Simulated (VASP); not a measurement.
# TiC (Fm-3m) in VASP: single point with PBEsol

Aim: the single point of TiC with PBEsol.

Program: VASP 6.6.1. These are calculated values, not measurements. Logs are shortened: lines on timing, memory, paths and dates and some standing lists are left out, and cuts for length are marked.

### 1 The cell of the first run

Symmetry: Fm-3m, No. 225, cubic system. Conventional cell: a = 4.319 Å, b = 4.319 Å, c = 4.319 Å, α = 90.00°, β = 90.00°, γ = 90.00°. Within 2.9 Å of Ti (site symmetry m-3m) lie 6 C at 2.16 Å. Within 2.9 Å of C (site symmetry m-3m) lie 6 Ti at 2.16 Å.

### 2 Single point, PBEsol

INCAR

```
SYSTEM = TiC
PREC = Accurate ; ENCUT = 600
EDIFF = 1E-6 ; ISMEAR = 1
SIGMA = 0.02 ; LREAL = .False.
LASPH = .True. ; NELM = 120
ALGO = Normal ; ISIF = 2
LWAVE = .False. ; LCHARG = .False.
GGA = PS ; ISYM = 0
NBANDS = 15 ; GGA_COMPAT = .False.
```

KPOINTS

```
Automatic mesh
0
Gamma
  9 9 9
  0.5 0.5 0.5
```

POSCAR

```
TiC
1.0
    3.0537110000      0.0000000000      0.0000000000
    1.5268555000      2.6445913018      0.0000000000
    1.5268555000      0.8815304339      2.4933445906
Ti C
1 1
Direct
    0.0000000000      0.0000000000      0.0000000000
    0.5000000000      0.5000000000      0.5000000000
```

Potentials or basis: VASP PAW PBE potentials, release 64 (Ti_sv, C).

Run with:

```sh
$ cat potpaw_PBE.64/Ti_sv/POTCAR potpaw_PBE.64/C/POTCAR > POTCAR
$ mpirun -np 1 vasp_std > vasp.out
```

OUTCAR:

```text
SYSTEM = TiC
   PREC = Accurate
   ENCUT = 600
   EDIFF = 1E-6
   ISMEAR = 1
   LREAL = .False.
   LASPH = .True.
   NELM = 120
   ISIF = 2
   GGA = PS
   ISYM = 0

 ion  position               nearest neighbor table
   1  0.000  0.000  0.000-   2 2.16   2 2.16   2 2.16   2 2.16   2 2.16   2 2.16
   2  0.500  0.500  0.500-   1 2.16   1 2.16   1 2.16   1 2.16   1 2.16   1 2.16

IMPORTANT INFORMATION: All symmetrisations will be switched off!
NOSYMM: (Re-)initialisation of all symmetry stuff for point group C_1.

----------------------------------------------------------------------------------------

                                     Primitive cell

  volume of cell :      20.1358

  direct lattice vectors                    reciprocal lattice vectors
     3.053711000  0.000000000  0.000000000     0.327470412 -0.189065131 -0.133689236
     1.526855500  2.644591302  0.000000000     0.000000000  0.378130261 -0.133689236
     1.526855500  0.881530434  2.493344591     0.000000000  0.000000000  0.401067708

  length of vectors
     3.053711000  3.053711000  3.053711000     0.401067708  0.401067708  0.401067708

  position of ions in fractional coordinates (direct lattice)
     0.000000000  0.000000000  0.000000000
     0.500000000  0.500000000  0.500000000

  ion indices of the primitive-cell ions
   primitive index   ion index
                 1           1
                 2           2

----------------------------------------------------------------------------------------

 KPOINTS: Automatic mesh

Automatic generation of k-mesh.
 Grid dimensions read from file:
 generate k-points for:    9    9    9

 Generating k-lattice:

  Cartesian coordinates                     Fractional coordinates (reciprocal lattice)
     0.036385601 -0.021007237 -0.014854360     0.111111111  0.000000000  0.000000000
     0.000000000  0.042014473 -0.014854360     0.000000000  0.111111111  0.000000000
     0.000000000  0.000000000  0.044563079     0.000000000  0.000000000  0.111111111

  Length of vectors
     0.044563079  0.044563079  0.044563079

  Shift w.r.t. Gamma in fractional coordinates (k-lattice)
     0.500000000  0.500000000  0.500000000

 Subroutine IBZKPT returns following result:
 ===========================================

 Found   1460 irreducible k-points:

 Following reciprocal coordinates:
            Coordinates               Weight
  0.055556  0.055556  0.055556      2.000000
  0.055556  0.000000  0.000000      2.000000
  0.000000  0.000000 -0.055556      2.000000
  0.000000  0.055556  0.000000      2.000000
  0.166667  0.055556  0.055556      2.000000
  0.055556  0.166667  0.055556      2.000000
[... 16 lines left out ...]
  0.000000  0.222222 -0.055556      2.000000
  0.222222 -0.000000 -0.055556      2.000000
 [... further k-points ...]
   k-points           NKPTS =   1460   k-points in BZ     NKDIM =   1460   number of bands    NBANDS=     15
   number of dos      NEDOS =    301   number of ions     NIONS =      2
   total plane-waves  NPLWV =  13824
   dimension x,y,z NGX =    24 NGY =   24 NGZ =   24
   dimension x,y,z NGXF=    48 NGYF=   48 NGZF=   48
   ions per type =               1   1
   NGX,Y,Z   is equivalent  to a cutoff of  13.07, 13.07, 13.07 a.u.
   NGXF,Y,Z  is equivalent  to a cutoff of  26.13, 26.13, 26.13 a.u.
 SYSTEM =  TiC
   PREC   = accura    normal or accurate (medium, high low for compatibility)
   ISTART =      0    job   : 0-new  1-cont  2-samecut
   ICHARG =      2    charge: 1-file 2-atom 10-const
   ISPIN  =      1    spin polarized calculation?
   LNONCOLLINEAR =      F non collinear calculations
   LSORBIT =      F    spin-orbit coupling
   LASPH  =      T    aspherical Exc in radial PAW
   ENCUT  =  600.0 eV  44.10 Ry    6.64 a.u.   6.10  6.10  6.10*2*pi/ulx,y,z
   NELM   =    120;   NELMIN=  2; NELMDL= -5     # of ELM steps
   EDIFF  = 0.1E-05   stopping-criterion for ELM
   LREAL  =      F    real-space projection
   EDIFFG = 0.1E-04   stopping-criterion for IOM
   NSW    =      0    number of steps for IOM
   IBRION =     -1    ionic relax: 0-MD 1-quasi-New 2-CG
   NFREE  =      0    steps in history (QN), initial steepest desc. (CG)
   ISIF   =      2    stress and relaxation
   ISYM   =      0    0-nonsym 1-usesym 2-fastsym
   POTIM  = 0.5000    time-step for ionic-motion
   TEBEG  =    0.0;   TEEND  =   0.0 temperature during run
   PSTRESS=    0.0 pullay stress
   NELECT =      16.0000    total number of electrons
   NUPDOWN=      -1.0000    fix difference up-down
   EMIN   =  10.00;   EMAX   =-10.00  energy-range for DOS
   EFERMI =   0.00;   METHOD = LEGACY
   ISMEAR =     1;   SIGMA  =   0.02  broadening in eV -4-tet -1-fermi 0-gaus
   EFERMI_NEDOS =   21; number of points for ismear=-14 and -15
   IALGO  =     38    algorithm
   IMIX   =      4    mixing-type and parameters
     AMIX     =   0.40;   BMIX     =  1.00
     AMIX_MAG =   1.60;   BMIX_MAG =  1.00
  volume/ion in A,a.u.               =      10.07        67.94
  Fermi-wavevector in a.u.,A,eV,Ry     =   1.516324  2.865436 31.283022  2.299237
  Thomas-Fermi vector in A             =   2.625729
   LORBIT       =      0    0 simple, 1 ext, 2 COOP (PROOUT), +10 PAW based schemes
   GGA     = PS    functional components
   LHFCALC =     F    Hartree Fock is set to
   AEXX    =    0.0000 exact exchange contribution
   IVDW    =     0    specifies the selected vdW correction
   LEPSILON=     F    determine dielectric tensor
   LRPA    =     F    only Hartree local field effects (RPA)
 non-spin polarized calculation
 Methfessel and Paxton  Order N= 1 SIGMA  =   0.02
  energy-cutoff  :      600.00
  volume of cell :       20.14
 maximum number of plane-waves:       684
   NGX = 13   NGY = 13   NGZ = 13

 number of electron      16.0000002 magnetization

 Free energy of the ion-electron system (eV)
  ---------------------------------------------------
  ext. energy  EPLUGINS =         0.00000000
  ---------------------------------------------------
  free energy    TOTEN  =       -19.79721367 eV

  energy without entropy =      -19.79713563  energy(sigma->0) =      -19.79718766

 E-fermi :   9.3722     XC(G=0): -12.9063

 val. band max:        9.3689197535   @ k =  -0.0556   0.0556   0.0556
 cond. band min:       9.3751559130   @ k =   0.2778   0.0000   0.2222
 fundamental gap:      0.0062361595
 Fermi energy:         9.3721682758

 k-point     1 :       0.0556    0.0556    0.0556
  band No.  band energies     occupation
      1     -46.8960      2.00000
      2     -23.0371      2.00000
      3     -23.0222      2.00000
      4     -23.0222      2.00000
      5      -2.9316      2.00000
      6       9.7139     -0.00000
      7       9.9390      0.00000
      8       9.9390      0.00000
      9      10.4716      0.00000
     10      10.4716      0.00000
     11      11.3161      0.00000
     12      12.0380      0.00000
     13      12.0380      0.00000
     14      20.1407      0.00000
     15      23.4071      0.00000

 k-point     2 :       0.0556    0.0000    0.0000
  band No.  band energies     occupation
      1     -46.8960      2.00000
      2     -23.0371      2.00000
      3     -23.0222      2.00000
      4     -23.0222      2.00000
      5      -2.9316      2.00000
      6       9.7139     -0.00000
      7       9.9390      0.00000
      8       9.9390      0.00000
      9      10.4716      0.00000
     10      10.4716      0.00000
     11      11.3161      0.00000
     12      12.0380      0.00000
     13      12.0380      0.00000
     14      20.1407      0.00000
     15      23.4071      0.00000

 k-point     3 :       0.0000    0.0000   -0.0556
  band No.  band energies     occupation
      1     -46.8960      2.00000
      2     -23.0371      2.00000
      3     -23.0222      2.00000
      4     -23.0222      2.00000
      5      -2.9316      2.00000
      6       9.7139     -0.00000
      7       9.9390      0.00000
      8       9.9390      0.00000
      9      10.4716      0.00000
     10      10.4716      0.00000
     11      11.3161      0.00000
     12      12.0380      0.00000
     13      12.0380      0.00000
     14      20.1407      0.00000
     15      23.4071      0.00000

 k-point     4 :       0.0000    0.0556    0.0000
  band No.  band energies     occupation
      1     -46.8960      2.00000
      2     -23.0371      2.00000
      3     -23.0222      2.00000
      4     -23.0222      2.00000
      5      -2.9316      2.00000
      6       9.7139     -0.00000
      7       9.9390      0.00000
      8       9.9390      0.00000
      9      10.4716      0.00000
     10      10.4716      0.00000
     11      11.3161      0.00000
     12      12.0380      0.00000
     13      12.0380      0.00000
     14      20.1407      0.00000
     15      23.4071      0.00000

 k-point     5 :       0.1667    0.0556    0.0556
  band No.  band energies     occupation
      1     -46.8843      2.00000
      2     -23.1125      2.00000
      3     -23.0420      2.00000
      4     -23.0243      2.00000
      5      -2.5631      2.00000
      6       8.5585      2.00000
      7       8.8431      2.00000
      8       8.9862      2.00000
      9      10.3288      0.00000
     10      10.8705      0.00000
     11      11.8894      0.00000
     12      12.8743      0.00000
     13      13.8660      0.00000
     14      20.6892      0.00000
     15      23.4770      0.00000

 k-point     6 :       0.0556    0.1667    0.0556
  band No.  band energies     occupation
      1     -46.8843      2.00000
      2     -23.1125      2.00000
      3     -23.0420      2.00000
      4     -23.0243      2.00000
      5      -2.5631      2.00000
      6       8.5585      2.00000
      7       8.8431      2.00000
      8       8.9862      2.00000
      9      10.3288      0.00000
     10      10.8705      0.00000
     11      11.8894      0.00000
     12      12.8743      0.00000
     13      13.8660      0.00000
     14      20.6892      0.00000
     15      23.4770      0.00000

 k-point     7 :       0.0556    0.0556    0.1667
  band No.  band energies     occupation
      1     -46.8843      2.00000
      2     -23.1125      2.00000
      3     -23.0420      2.00000
      4     -23.0243      2.00000
      5      -2.5631      2.00000
      6       8.5585      2.00000
      7       8.8431      2.00000
      8       8.9862      2.00000
      9      10.3288      0.00000
     10      10.8705      0.00000
     11      11.8894      0.00000
[... 226 lines left out ...]
      4     -23.0378      2.00000
      5      -1.7135      2.00000
      6       6.7381      2.00000
      7       7.6343      2.00000
      8       7.8673      2.00000
      9      10.9241      0.00000
     10      11.3492      0.00000
     11      12.3472      0.00000
     12      14.6451      0.00000
     13      15.7001      0.00000
     14      20.7615      0.00000
     15      23.6849      0.00000

 k-point    21 :       0.2778    0.2222    0.2222
  band No.  band energies     occupation
      1     -46.8602      2.00000
      2     -23.2739      2.00000
      3     -23.0629      2.00000
      4     -23.0378      2.00000
      5      -1.7135      2.00000
      6       6.7381      2.00000
      7       7.6343      2.00000
      8       7.8673      2.00000
      9      10.9241      0.00000
     10      11.3492      0.00000
     11      12.3472      0.00000
     12      14.6451      0.00000
     13      15.7001      0.00000
     14      20.7615      0.00000
     15      23.6849      0.00000

 k-point    22 :       0.0556   -0.2222    0.0000
  band No.  band energies     occupation
      1     -46.8602      2.00000
      2     -23.2739      2.00000
      3     -23.0629      2.00000
      4     -23.0378      2.00000
      5      -1.7135      2.00000
      6       6.7381      2.00000
      7       7.6343      2.00000
      8       7.8673      2.00000
      9      10.9241      0.00000
     10      11.3492      0.00000
     11      12.3472      0.00000
     12      14.6451      0.00000
     13      15.7001      0.00000
     14      20.7615      0.00000
     15      23.6849      0.00000

 k-point    23 :       0.0000    0.2222   -0.0556
  band No.  band energies     occupation
      1     -46.8602      2.00000
      2     -23.2739      2.00000
      3     -23.0629      2.00000
      4     -23.0378      2.00000
      5      -1.7135      2.00000
      6       6.7381      2.00000
      7       7.6343      2.00000
      8       7.8673      2.00000
      9      10.9241      0.00000
     10      11.3492      0.00000
     11      12.3472      0.00000
     12      14.6451      0.00000
     13      15.7001      0.00000
     14      20.7615      0.00000
     15      23.6849      0.00000

 k-point    24 :       0.2222   -0.0000   -0.0556
  band No.  band energies     occupation
      1     -46.8602      2.00000
      2     -23.2739      2.00000
      3     -23.0629      2.00000
      4     -23.0378      2.00000
      5      -1.7135      2.00000
      6       6.7381      2.00000
      7       7.6343      2.00000
      8       7.8673      2.00000
      9      10.9241      0.00000
     10      11.3492      0.00000
     11      12.3472      0.00000
     12      14.6451      0.00000
     13      15.7001      0.00000
     14      20.7615      0.00000
     15      23.6849      0.00000

 [... further k-points ...]

------------------------ aborting loop because EDIFF is reached ----------------------------------------

  FORCE on cell =-STRESS in cart. coord.  units (eV):
  Direction    XX          YY          ZZ          XY          YZ          ZX
  --------------------------------------------------------------------------------------
  -------------------------------------------------------------------------------------
  Total       -0.5476392     -0.5476488     -0.5476482      0.0000058      0.0000014      0.0000049
  in kB      -43.5748895    -43.5756567    -43.5756047      0.0004641      0.0001112      0.0003896
  external PRESSURE =     -43.5753837 kB  Pullay stress =       0.0000000 kB

 VOLUME and BASIS-vectors are now :
 -----------------------------------------------------------------------------
  energy-cutoff  :      600.00
  volume of cell :       20.14
      direct lattice vectors                 reciprocal lattice vectors
     3.053711000  0.000000000  0.000000000     0.327470412 -0.189065131 -0.133689236
     1.526855500  2.644591302  0.000000000     0.000000000  0.378130261 -0.133689236
     1.526855500  0.881530434  2.493344591     0.000000000  0.000000000  0.401067708

 POSITION                                       TOTAL-FORCE (eV/Angst)
 -----------------------------------------------------------------------------------
      0.00000      0.00000      0.00000        -0.000000     -0.000000     -0.000000
      3.05371      1.76306      1.24667         0.000000      0.000000      0.000000
 -----------------------------------------------------------------------------------
    total drift:                                0.000000     -0.000001     -0.000000

  FREE ENERGIE OF THE ION-ELECTRON SYSTEM (eV)
  ---------------------------------------------------
  free  energy   TOTEN  =       -19.7972136727 eV

  energy  without entropy=      -19.7971356321  energy(sigma->0) =      -19.79718766
```

Run time: 7.3 min. Hardware: 1 thread of Intel Xeon 8481C, shared host; peak memory 0.61 GiB.

What came out:

| Property | Result |
| --- | --- |
| Free energy | -19.7972 eV |
| Pressure | -4.4 GPa |
| Band gap on the k mesh | zero (bands 8 and 9 overlap by 0.65 eV) |

Caveat: the cell stands under tension; the PAW data sets were made with another functional, which shifts forces and pressure a little.
